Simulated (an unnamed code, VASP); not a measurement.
One calculation of SrCl2, two programs

POSCAR

```
SrCl2
1.0
    4.4072489055      0.0000000000      0.0000000000
   -2.2036244528      3.8167895130      0.0000000000
    0.0000000000      0.0000000000      5.5960650195
Sr Cl
1 2
Direct
    0.0000000000      0.0000000000      0.0000000000
    0.3333333333      0.6666666667      0.2486950203
    0.6666666667      0.3333333333      0.7513049797
```

File INCAR.step1:

```
SYSTEM = SrCl2
ALGO     = Normal         ! electronic algorithm
EDIFF    = 1E-5           ! SCF threshold, eV
ENCUT    = 520            ! plane-wave cutoff, eV
GGA      = PE             ! functional
ISIF     = 2              ! what is computed and relaxed
ISMEAR   = 0              ! smearing method
LASPH    = .True.         ! aspherical terms in the spheres
LREAL    = .False.        ! projectors in reciprocal space
LWAVE    = .True.         ! write WAVECAR
NBANDS   = 19             ! bands
NELM     = 80             ! most SCF steps
PREC     = Accurate       ! precision mode
SIGMA    = 0.01           ! smearing width, eV
```

Contents of INCAR.step2:

```
SYSTEM = SrCl2
ALGO     = Normal         ! electronic algorithm
EDIFF    = 1E-7           ! SCF threshold, eV
ENCUT    = 520            ! plane-wave cutoff, eV
GGA      = PE             ! functional
HFSCREEN = 0.2079         ! screening, 1/A
ISIF     = 2              ! what is computed and relaxed
ISMEAR   = 0              ! smearing method
ISTART   = 1            
LASPH    = .True.         ! aspherical terms in the spheres
LCHARG   = .True.         ! write CHGCAR
LELF     = .True.         ! ELF
LHFCALC  = .True.         ! exact exchange
LREAL    = .False.        ! projectors in reciprocal space
LVHAR    = .True.       
LWAVE    = .False.        ! write WAVECAR
NBANDS   = 19             ! bands
NELM     = 80             ! most SCF steps
PREC     = Accurate       ! precision mode
PRECFOCK = Normal       
SIGMA    = 0.01           ! smearing width, eV
```

KPOINTS

```
k-points
0
Gamma
  6 6 2
  0 0 0
```

Input for the unnamed code:

```yaml
crystal:
  lattice:
    - [4.4072489055, 0.0, 0.0]
    - [-2.2036244528, 3.816789513, 0.0]
    - [0.0, 0.0, 5.5960650195]
  atoms:
    - { symbol: Sr, position: [0.0, 0.0, 0.0] }
    - { symbol: Cl, position: [0.3333333333, 0.6666666667, 0.2486950203] }
    - { symbol: Cl, position: [0.6666666667, 0.3333333333, 0.7513049797] }
kpoints:
  mp_grid: { grid: [6, 6, 2] }
hamiltonian:
  xc: hse06
scf:
  occupations: { method: fixed }
  n_extra_bands: 4
output:
  forces: true
  stress: true
  eigenvalues: true
```

Alike in both runs: task single point; functional HSE06; k mesh 6 × 6 × 2; no spin polarisation.

|  | VASP | unnamed code |
| --- | --- | --- |
| version | VASP 6.6.1 | unnamed code |
| potentials or method | VASP PAW PBE potentials, release 64 (Sr_sv, Cl) | plane waves, PAW |
| plane-wave cutoff (eV) | 520 | 420 |
| occupations | gaussian, width 0.01 eV | fixed |
| valence electrons in the cell | 24 | 24 |

```csv
,VASP,unnamed code,unnamed code less VASP
gap on the k mesh at the Fermi level (eV),6.45,6.46,+0.005
pressure (GPa),0.9,0.8,-0.07
"traceless stress, the component that is largest in VASP (GPa)",0.01,0.06,+0.051
rms of the force components (eV/Å),0.017,0.027,+0.0096
```

Atom by atom the forces differ by 0.010 eV/Å (rms over components). The unnamed code's warnings: stress exchange threshold loose, stress scf threshold loose.

The k mesh is coarse, so the values compare programs but aren't converged.

Run times:

- unnamed code: 22 s of wall time on 4 threads of an Arm Neoverse N1, started by `dft run input.yaml --threads 4 --pin off --max-ram 3686MiB --backend cpu --events-out ev --progress --plain --runs-dir out`.

Each run was timed once on a host shared with other jobs, which can slow it. A run may also have computed things that aren't shown. The unnamed code was a development build.
